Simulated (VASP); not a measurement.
Write the native input for VASP 6.6.1 that does the following.

```yaml
Task: single point
Functional: LDA
Potentials_or_basis: VASP PAW LDA potentials, release 64 (Li_sv, Nb_sv, O)
Cutoff: 750 eV
k_mesh: 6 × 6 × 6
Occupations: gaussian, width 0.05 eV
Spin: no spin polarisation
Dipole_correction: no
Further_INCAR_settings: ALGO = Normal; EDIFF = 1e-06; NBANDS = 45
```

The structure of LiNbO3 lies in POSCAR:

```
LiNbO3
1.0
    2.7601133587      1.5935521907      3.8941519341
   -2.7601133587      1.5935521907      3.8941519341
    0.0000000000     -3.1871043813      3.8941519341
Li Nb O
2 2 6
Direct
    0.2500000000      0.2500000000      0.2500000000
    0.7500000000      0.7500000000      0.7500000000
    0.0000000000      0.0000000000      0.0000000000
    0.5000000000      0.5000000000      0.5000000000
    0.1059039385      0.3940960615      0.7500000000
    0.7500000000      0.1059039385      0.3940960615
    0.3940960615      0.7500000000      0.1059039385
    0.8940960615      0.6059039385      0.2500000000
    0.2500000000      0.8940960615      0.6059039385
    0.6059039385      0.2500000000      0.8940960615
```

This cell differs from its parent crystal: atoms shifted along a free coordinate, c/a of the conventional cell at fixed volume 2.1163.

One way to write it, as run:

INCAR

```
SYSTEM = LiNbO3
  PREC = Accurate
  ENCUT = 750
  EDIFF = 1E-6
  ISMEAR = 0
  SIGMA = 0.05
  LREAL = .FALSE.
  LASPH = .TRUE.
  NELM = 120
  ALGO = Normal
  ISIF = 2
  LWAVE = .FALSE.
  LCHARG = .FALSE.
  GGA = CA
  NBANDS = 45
  GGA_COMPAT = .FALSE.
```

KPOINTS

```
Automatic mesh
0
G
  6 6 6
  0 0 0
```

Potentials or basis: VASP PAW LDA potentials, release 64 (Li_sv, Nb_sv, O).

Launch:

```sh
$ cat potpaw_LDA.64/Li_sv/POTCAR potpaw_LDA.64/Nb_sv/POTCAR potpaw_LDA.64/O/POTCAR > POTCAR
$ mpirun -np 1 vasp_std > vasp.out
```

Results of the run:

```
Pressure               : -12.3 GPa
Largest force          : 1.397 eV/Å
Band gap on the k mesh : 1.18 eV
```

Caveat: the stress differs along the axes, from -26 to 16 GPa; forces of over 1 eV/Å act on the atoms, so gaps and moduli don't describe the material at rest.

Wall time 8.7 min on 1 thread of Oxide Virtual Turin-like Processor, with other jobs on the host, peak memory 0.35 GiB.
